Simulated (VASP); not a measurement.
CeH2: single point with r2SCAN

CeH2:

```xyz
3
Lattice="-0.0076 2.7327 2.7574 2.7590 -0.0146 2.7643 2.7551 2.7358 -0.0108" Properties=species:S:1:pos:R:3 pbc="T T T"
H     0.0530    2.6623    2.7208
H     1.4170    1.3650    1.4175
Ce    4.0906    4.0993    4.1615
```

| Property | Result |
| --- | --- |
| Program | VASP 6.6.1 |
| Task | single point |
| Functional | r2SCAN |
| Potentials or basis | VASP PAW PBE potentials, release 64 (H, Ce) |
| Cutoff | 520 eV |
| k mesh | 6 × 6 × 6, shifted |
| Occupations | fermi-dirac, width 0.1 eV |
| Spin | no spin polarisation |

```json
{
  "Pressure": "-7.3 GPa",
  "Largest force": "0.301 eV/Å",
  "Band gap on the k mesh": "0.05 eV"
}
```

Forces on the atoms (eV/Å):
```
H   -0.189  0.179  0.151
H    0.005 -0.039 -0.044
Ce   0.183 -0.140 -0.108
```

Stress tensor (GPa, compression positive):
```
-7.18  0.17  0.14
 0.17 -7.25  0.04
 0.14  0.04 -7.41
```

Levels at points of the mesh, in eV from the valence-band top:
| k point | band 5 | band 6 | band 7 | band 8 | band 9 | band 10 |
| --- | --- | --- | --- | --- | --- | --- |
| (0.08, 0.00, 0.00) | -7.56 | -1.91 | 0.00 | 0.05 | 0.06 | 0.51 |

Wall time 3.9 min on 1 thread of Intel(R) Xeon(R) Platinum 8488C (Sapphire Rapids) (shared host), peak memory 0.23 GiB.

Caveat: the cell stands under tension; the PAW data sets were made with another functional, which shifts forces and pressure a little; spin-orbit coupling is left out, which moves the levels of the heavy elements; a shifted mesh leaves out Γ, where band edges can lie; semilocal functionals describe open f shells poorly, which spoils levels, moments and volumes. A k mesh can miss the band edges.
